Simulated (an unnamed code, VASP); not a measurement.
**SiC in VASP and in the unnamed code**

```xyz
2
Lattice="0.0000 2.1345 2.1345 2.1345 0.0000 2.1345 2.1345 2.1345 0.0000" Properties=species:S:1:pos:R:3 pbc="T T T"
Si    0.0000    0.0000    0.0000
C     3.2018    3.2018    3.2018
```

Alike in both runs: task single point; functional b88 exchange, pbe correlation; k mesh 10 × 10 × 10; occupations fermi-dirac, width 0.05 eV; no spin polarisation.

|  | VASP | unnamed code |
| --- | --- | --- |
| version | VASP 6.6.1 | unnamed code |
| potentials or method | VASP PAW PBE potentials, release 64 (Si, C) | unnamed-code PAW |
| plane-wave cutoff (eV) | 600 | 420 |
| valence electrons in the cell | 8 | 8 |

```csv
,VASP,unnamed code,unnamed code less VASP
gap on the k mesh at the Fermi level (eV),1.31,1.31,+0.006
least direct gap on the mesh (eV),4.61,4.62,+0.011
pressure (GPa),18.9,19.1,+0.26
```

VASP's potentials were made for PBE, not for b88 exchange, pbe correlation.

How long it took:

- unnamed code: 0.54 s of wall time on 2 threads of an AMD EPYC 7B13 (Zen 3), started by `dft run input.yaml --threads 2 --pin off --max-ram 5120MiB --backend cpu --events-out ev --progress --plain --runs-dir out`.

Each run was timed once on a host shared with other jobs, which can slow it. A run may also have computed things that aren't shown. The unnamed code was a development build. These times show the scale of the cost.
